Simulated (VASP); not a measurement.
Set up this calculation in VASP 6.6.1, as the native input.

```
Task                   : single point
Functional             : PBE
Potentials or basis    : VASP PAW PBE potentials, release 64 (P, W_sv)
Cutoff                 : 500 eV
k mesh                 : 6 × 6 × 6
Occupations            : gaussian, width 0.1 eV
Spin                   : no spin polarisation
Dipole correction      : no
Further INCAR settings : ALGO = Normal; EDIFF = 1e-06; NBANDS = 22
```

The structure of P3W lies in POSCAR:

```
P3W
1.0
   -1.9669567709      1.9669567709      4.3937216181
    1.9669567709     -1.9669567709      4.3937216181
    1.9669567709      1.9669567709     -4.3937216181
P W
3 1
Direct
    0.5000000000      0.5000000000      0.0000000000
    0.2500000000      0.7500000000      0.5000000000
    0.7500000000      0.2500000000      0.5000000000
    0.0000000000      0.0000000000      0.0000000000
```

The input as run:

INCAR

```
PREC = Accurate
ENCUT = 500
EDIFF = 1E-6
ISMEAR = 0
SIGMA = 0.1
LREAL = False
LASPH = True
NELM = 120
ALGO = Normal
ISIF = 2
LWAVE = False
LCHARG = False
GGA = PE
NBANDS = 22
GGA_COMPAT = False
```

KPOINTS

```
Automatic mesh
0
Gamma
  6 6 6
```

Potentials or basis: VASP PAW PBE potentials, release 64 (P, W_sv).

The run is started by

```bash
$ cat potpaw_PBE.64/P/POTCAR potpaw_PBE.64/W_sv/POTCAR > POTCAR
$ mpirun -np 1 vasp_std > vasp.out
```

Results of the run:

* Pressure: -19.1 GPa
* Band gap on the k mesh: zero (an odd number of electrons rules out a gap without spin polarisation)

Caveat: the cell stands under tension; spin-orbit coupling is left out, which moves the levels of the heavy elements; an odd number of electrons without spin polarisation forces a metal; a magnetic or distorted state may lie lower.

Wall time 57 s on 1 thread of Intel Xeon 8481C (shared host), peak memory 0.25 GiB.
